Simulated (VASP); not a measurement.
Input of a VASP 6.6.1 run:

File INCAR:

```
ALGO = Normal ; EDIFF = 1E-6
ENCUT = 600 ; GGA = PE
GGA_COMPAT = False ; ISIF = 2
ISMEAR = -1 ; LASPH = True
LCHARG = False ; LREAL = False
LWAVE = False ; NBANDS = 12
NELM = 120 ; PREC = Accurate
SIGMA = 0.0102
```

KPOINTS

```
k-points
0
Gamma
  8 8 8
```

The input POSCAR:

```
Be2Sb
1.0
    0.0000000000      2.7448070000      2.7448070000
    2.7448070000      0.0000000000      2.7448070000
    2.7448070000      2.7448070000      0.0000000000
Be Sb
2 1
Direct
    0.2500000000      0.2500000000      0.2500000000
    0.7500000000      0.7500000000      0.7500000000
    0.0000000000      0.0000000000      0.0000000000
```

Potentials or basis: VASP PAW PBE potentials, release 64 (Be, Sb).

Command:

```console
$ cat potpaw_PBE.64/Be/POTCAR potpaw_PBE.64/Sb/POTCAR > POTCAR
$ mpirun -np 1 vasp_std > vasp.out
```

Question: Predict the band gap on the k mesh.

Answer: Zero (an odd number of electrons rules out a gap without spin polarisation).

Question: Estimate the pressure.

Answer: 23.7 GPa.

Caveat: the cell stands under pressure; spin-orbit coupling is left out, which moves the levels of the heavy elements.

Time and hardware: the PBE single point behind this (3 atoms in its input) took 18 s of wall time on one MPI rank of Intel Xeon 8481C. The host was shared with other jobs, which can slow a run.
